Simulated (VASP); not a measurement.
# CdTe in VASP: single point with PBE+D3(BJ)

Aim: the single point of CdTe with PBE+D3(BJ).

All numbers are computed with VASP 6.6.1; they aren't measurements. Logs are shortened: lines on timing, memory, paths and dates and some standing lists are left out, and cuts for length are marked.

## Step 1: The cell of the first run

The cell holds a slab with vacuum, 4 atoms: a = 4.680 Å, b = 4.680 Å, c = 18.560 Å, α = 90.00°, β = 90.00°, γ = 120.00°.

## Step 2: Single point, PBE+D3(BJ) (layers slid over each other)

INCAR

```
ALGO = Normal ; DIPOL = 0.5 0.5 0.386
EDIFF = 1E-6 ; ENCUT = 400
GGA = PE ; GGA_COMPAT = F
IDIPOL = 3 ; ISIF = 2
ISMEAR = 0 ; IVDW = 12
LASPH = T ; LCHARG = F
LDIPOL = T ; LREAL = F
LWAVE = F ; NBANDS = 26
NELM = 120 ; NELMDL = -8
PREC = Accurate ; SIGMA = 0.05
```

KPOINTS

```
k-points
0
Gamma
  6 6 1
```

POSCAR

```
CdTe
1.0
    4.6795476115      0.0000000000      0.0000000000
   -2.3397738057      4.0526071098      0.0000000000
    0.0000000000      0.0000000000     18.5598975116
Cd Te
2 2
Direct
    0.3333333333      0.6666666667      0.2710116666
    1.0000000000      1.0000000000      0.5285534312
    0.6666666667      0.3333333333      0.2424582354
    0.6666666667      1.3333333333      0.5000000000
```

Potentials or basis: VASP PAW PBE potentials, release 64 (Cd, Te).

Started as:

```sh
cat potpaw_PBE.64/Cd/POTCAR potpaw_PBE.64/Te/POTCAR > POTCAR
mpirun -np 1 vasp_std > vasp.out
```

OUTCAR:

```text
EDIFF = 1E-6
   ENCUT = 400
   GGA = PE
   ISIF = 2
   ISMEAR = 0
   IVDW = 12
   LASPH = T
   LREAL = F
   NELM = 120
   NELMDL = -8
   PREC = Accurate
 IVDW          = 12

 ion  position               nearest neighbor table
   1  0.333  0.667  0.271-   3 2.75   3 2.75   3 2.75
   2  0.000  0.000  0.529-   4 2.75   4 2.75   4 2.75
   3  0.667  0.333  0.242-   1 2.75   1 2.75   1 2.75
   4  0.667  0.333  0.500-   2 2.75   2 2.75   2 2.75

  LATTYP: Found a hexagonal cell.
 ALAT       =     4.6795476115
 C/A-ratio  =     3.9661734536

  Lattice vectors:

 A1 = (   4.6795476115,   0.0000000000,   0.0000000000)
 A2 = (  -2.3397738057,   4.0526071098,   0.0000000000)
 A3 = (   0.0000000000,   0.0000000000,  18.5598975116)

Analysis of symmetry for initial positions (statically):
=====================================================================
 Subroutine PRICEL returns:
 Original cell was already a primitive cell.

 Routine SETGRP: Setting up the symmetry group for a
 hexagonal supercell.

 Subroutine GETGRP returns: Found  6 space group operations
 (whereof  6 operations were pure point group operations)
 out of a pool of 24 trial point group operations.

The static configuration has the point symmetry C_3v.

Analysis of symmetry for dynamics (positions and initial velocities):
=====================================================================
 Subroutine PRICEL returns:
 Original cell was already a primitive cell.

 Routine SETGRP: Setting up the symmetry group for a
 hexagonal supercell.

 Subroutine GETGRP returns: Found  6 space group operations
 (whereof  6 operations were pure point group operations)
 out of a pool of 24 trial point group operations.

The dynamic configuration has the point symmetry C_3v.

 Subroutine INISYM returns: Found  6 space group operations
 (whereof  6 operations are pure point group operations),
 and found     1 'primitive' translations

----------------------------------------------------------------------------------------

                                     Primitive cell

  volume of cell :     351.9767

  direct lattice vectors                    reciprocal lattice vectors
     4.679547612  0.000000000  0.000000000     0.213695870  0.123377368  0.000000000
    -2.339773806  4.052607110  0.000000000     0.000000000  0.246754737  0.000000000
     0.000000000  0.000000000 18.559897512     0.000000000  0.000000000  0.053879608
[... 68 lines left out ...]
   ENCUT  =  400.0 eV  29.40 Ry    5.42 a.u.   7.63  7.63 30.27*2*pi/ulx,y,z
   NELM   =    120;   NELMIN=  2; NELMDL= -8     # of ELM steps
   EDIFF  = 0.1E-05   stopping-criterion for ELM
   LREAL  =      F    real-space projection
[... 7 lines left out ...]
   TEBEG  =    0.0;   TEEND  =   0.0 temperature during run
   PSTRESS=    0.0 pullay stress
   NELECT =      36.0000    total number of electrons
   NUPDOWN=      -1.0000    fix difference up-down
   EMIN   =  10.00;   EMAX   =-10.00  energy-range for DOS
   EFERMI =   0.00;   METHOD = LEGACY
   ISMEAR =     0;   SIGMA  =   0.05  broadening in eV -4-tet -1-fermi 0-gaus
   EFERMI_NEDOS =   21; number of points for ismear=-14 and -15
   IALGO  =     38    algorithm
   IMIX   =      4    mixing-type and parameters
     AMIX     =   0.40;   BMIX     =  1.00
     AMIX_MAG =   1.60;   BMIX_MAG =  1.00
  volume/ion in A,a.u.               =      87.99       593.81
  Fermi-wavevector in a.u.,A,eV,Ry     =   0.765604  1.446782  7.975054  0.586150
  Thomas-Fermi vector in A             =   1.865761
   LORBIT       =      0    0 simple, 1 ext, 2 COOP (PROOUT), +10 PAW based schemes
   GGA     = PE    functional components
   LHFCALC =     F    Hartree Fock is set to
   AEXX    =    0.0000 exact exchange contribution
   IVDW    =    12    specifies the selected vdW correction
   LEPSILON=     F    determine dielectric tensor
   LRPA    =     F    only Hartree local field effects (RPA)
 non-spin polarized calculation
 Gauss-broadening in eV      SIGMA  =   0.05
  energy-cutoff  :      400.00
  volume of cell :      351.98
 maximum number of plane-waves:      6421
 NGX is ok and might be reduce to    32
   NGX = 15   NGY = 15   NGZ = 61

 number of electron      35.9999997 magnetization

 dipolmoment           0.000000      0.000000     -0.147905 electrons x Angstroem

 Free energy of the ion-electron system (eV)
  ---------------------------------------------------
  ext. energy  EPLUGINS =         0.00000000
  ---------------------------------------------------
  free energy    TOTEN  =        -8.60549828 eV

  energy without entropy =       -8.60549828  energy(sigma->0) =       -8.60549828

 E-fermi :  -1.9881     XC(G=0):  -4.1314

 val. band max:       -2.2191683814   @ k =   0.0000   0.0000   0.0000
 cond. band min:      -1.6066476689   @ k =   0.0000   0.0000   0.0000
 fundamental gap:      0.6125207125
 Fermi energy:        -1.9880508330

 k-point     1 :       0.0000    0.0000    0.0000
  band No.  band energies     occupation
      1     -13.2614      2.00000
      2     -12.5819      2.00000
      3     -10.9122      2.00000
      4     -10.9122      2.00000
      5     -10.6487      2.00000
      6     -10.6487      2.00000
[... 192 lines left out ...]
     25       3.6819      0.00000
     26       4.6317      0.00000

------------------------ aborting loop because EDIFF is reached ----------------------------------------

 vacuum level on the upper side and lower side of the slab       (xc-potential included)        -0.859         0.497

 Edisp (eV)   -0.77523

 E8    (eV) :    -0.3558

  FORCE on cell =-STRESS in cart. coord.  units (eV):
  Direction    XX          YY          ZZ          XY          YZ          ZX
  --------------------------------------------------------------------------------------
  -------------------------------------------------------------------------------------
  Total      -0.29591    -0.29591    -0.56634    -0.00000    -0.00000    -0.00000
  in kB      -1.34698    -1.34698    -2.57796    -0.00000    -0.00000    -0.00000
  external pressure =       -1.76 kB  Pullay stress =        0.00 kB

 VOLUME and BASIS-vectors are now :
 -----------------------------------------------------------------------------
  energy-cutoff  :      400.00
  volume of cell :      351.98
      direct lattice vectors                 reciprocal lattice vectors
     4.679547612  0.000000000  0.000000000     0.213695870  0.123377368  0.000000000
    -2.339773806  4.052607110  0.000000000     0.000000000  0.246754737  0.000000000
     0.000000000  0.000000000 18.559897512     0.000000000  0.000000000  0.053879608

 POSITION                                       TOTAL-FORCE (eV/Angst)
 -----------------------------------------------------------------------------------
     -0.00000      2.70174      5.02995         0.000000     -0.000000      0.076302
      0.00000      0.00000      9.80990        -0.000000      0.000000      0.000406
      2.33977      1.35087      4.50000        -0.000000      0.000000     -0.006176
      2.33977      1.35087      9.27995        -0.000000     -0.000000     -0.070531
 -----------------------------------------------------------------------------------
    total drift:                                0.000000      0.000000      0.000134

  FREE ENERGIE OF THE ION-ELECTRON SYSTEM (eV)
  ---------------------------------------------------
  free  energy   TOTEN  =        -9.3807264225 eV

  energy  without entropy=       -9.3807264225  energy(sigma->0) =       -9.38072642

 vacuum level on the upper side and lower side of the slab         1.996         3.403
```

OSZICAR:

```text
N       E                     dE             d eps       ncg     rms          rms(c)
DAV:   1     0.225153870625E+03    0.22515E+03   -0.11699E+04   364   0.859E+02
DAV:   2     0.638503277632E+01   -0.21877E+03   -0.21010E+03   434   0.224E+02
DAV:   3    -0.905509551116E+01   -0.15440E+02   -0.15379E+02   408   0.670E+01
[... 18 lines left out ...]
DAV:  22    -0.860549326197E+01   -0.72247E-05   -0.60099E-07   322   0.267E-03    0.146E-03
DAV:  23    -0.860549517922E+01   -0.19173E-05   -0.18248E-07   314   0.143E-03    0.184E-03
DAV:  24    -0.860549675364E+01   -0.15744E-05   -0.56876E-08   280   0.121E-03    0.109E-03
DAV:  25    -0.860549780791E+01   -0.10543E-05   -0.42321E-08   298   0.745E-04    0.347E-04
DAV:  26    -0.860549828134E+01   -0.47343E-06   -0.14223E-08   314   0.513E-04
   1 F= -.93807264E+01 E0= -.93807264E+01  d E =-.824001E-12
```

stdout:

```text
POSCAR found type information on POSCAR CdTe
 POSCAR found :  2 types and       4 ions
 scaLAPACK will be used
 LDA part: xc-table for (Slater+PW92), standard interpolation
 POSCAR, INCAR and KPOINTS ok, starting setup
 FFT: planning ... GRIDC
 FFT: planning ... GRID_SOFT
 FFT: planning ... GRID
 WAVECAR not read
 entering main loop
```

Wall time 88 s (1 thread of Intel Xeon 8481C, shared host); peak memory 0.36 GiB.

What came out:

* Free energy: -9.3807 eV
* Largest force: 0.076 eV/Å
* Band gap on the k mesh: 0.61 eV
* Dispersion energy per atom: -0.194 eV

Forces in eV/Å, atoms in the order of the input:
```
Cd   0.000  0.000  0.076
Cd   0.000  0.000  0.000
Te   0.000  0.000 -0.006
Te   0.000  0.000 -0.071
```

Levels at points of the mesh, in eV from the valence-band top:
```
           k point  band 16  band 17  band 18  band 19  band 20  band 21
(0.00, 0.00, 0.00)    -0.68     0.00     0.00     0.61     1.30     3.44
(0.50, 0.00, 0.00)    -1.10    -1.08    -0.26     1.80     2.60     2.83
```

Caveat: the cell differs from its parent crystal (layers slid over each other); semilocal functionals underestimate gaps, and a narrow one can read as zero; spin-orbit coupling is left out, which moves the levels of the heavy elements.
